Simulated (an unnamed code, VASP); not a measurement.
# Ti3Al: VASP beside the unnamed code

The input INCAR:

```
SYSTEM = Ti3Al
PREC     = Accurate       ! precision mode
ENCUT    = 520            ! plane-wave cutoff, eV
EDIFF    = 1E-7           ! SCF threshold, eV
ISMEAR   = 0              ! smearing method
SIGMA    = 0.15           ! smearing width, eV
LREAL    = .False.        ! projectors in reciprocal space
LASPH    = .True.         ! aspherical terms in the spheres
NELM     = 100            ! most SCF steps
ALGO     = Fast           ! electronic algorithm
ISIF     = 2              ! what is computed and relaxed
LWAVE    = .False.        ! write WAVECAR
LCHARG   = .False.        ! write CHGCAR
GGA      = PS             ! functional
NBANDS   = 28             ! bands
```

Contents of KPOINTS:

```
Automatic mesh
0
Gamma
  18 18 6
  0 0 0
```

File POSCAR:

```
Ti3Al
1.0
    2.8292886693      0.0000000000      0.0000000000
   -1.4146443346      2.4502358623      0.0000000000
    0.0000000000      0.0000000000     10.0813213865
Ti Al
3 1
Direct
    0.6666666667      0.3333333333      0.0000000000
    0.3333333333      0.6666666667      0.7511732072
    0.3333333333      0.6666666667      0.2488267928
    0.6666666667      0.3333333333      0.5000000000
```

Input for the unnamed code:

```yaml
crystal:
  lattice:
    - [2.8292886693, 0.0, 0.0]
    - [-1.4146443346, 2.4502358623, 0.0]
    - [0.0, 0.0, 10.0813213865]
  atoms:
    - { symbol: Ti, position: [0.6666666667, 0.3333333333, 0.0] }
    - { symbol: Ti, position: [0.3333333333, 0.6666666667, 0.7511732072] }
    - { symbol: Ti, position: [0.3333333333, 0.6666666667, 0.2488267928] }
    - { symbol: Al, position: [0.6666666667, 0.3333333333, 0.5] }
basis:
  ecutwfc: 520.0
kpoints:
  mp_grid: { grid: [18, 18, 6] }
hamiltonian:
  xc: pbesol
  pseudopotentials: { kind: paw, paw: { folder: soft_1 } }
scf:
  occupations: { method: gaussian, width: 0.15 }
output:
  forces: true
  stress: true
  eigenvalues: true
```

Alike in both runs: task single point; functional PBEsol; k mesh 18 × 18 × 6; occupations gaussian, width 0.15 eV; no spin polarisation.

```csv
,VASP,unnamed code
version,VASP 6.6.1,unnamed code
potentials or method,"VASP PAW PBE potentials, release 64 (Ti_sv, Al)","scalar-relativistic, plane waves, PAW"
plane-wave cutoff (eV),520,520
valence electrons in the cell,39,39
```

|  | VASP | unnamed code | unnamed code less VASP |
| --- | --- | --- | --- |
| gap on the k mesh at the Fermi level (eV) | none | none | - |
| pressure (GPa) | -5.6 | -5.5 | +0.09 |
| traceless stress, the component that is largest in VASP (GPa) | -9.63 | -9.72 | -0.094 |
| rms of the force components (eV/Å) | 0.102 | 0.104 | +0.0021 |

VASP's potentials were made for PBE, not for PBEsol, and the unnamed code warns of the same on its side. Atom by atom the forces differ by 0.002 eV/Å (rms over components). A gap of «none» marks a metal or a gap that the smearing closes. With one functional, cell and mesh, what is left measures potentials, basis and numerics.

How long it took:

- unnamed code: 36 s of wall time on 2 threads of an Arm Neoverse N1, started by `dft run input.yaml --threads 2 --pin off --max-ram 4096MiB --backend cpu --events-out ev --progress --plain --runs-dir out`.

Each time is that of a single run on a host shared with other jobs, which can slow it. A time includes anything else that the run computed. The unnamed code was a development build.
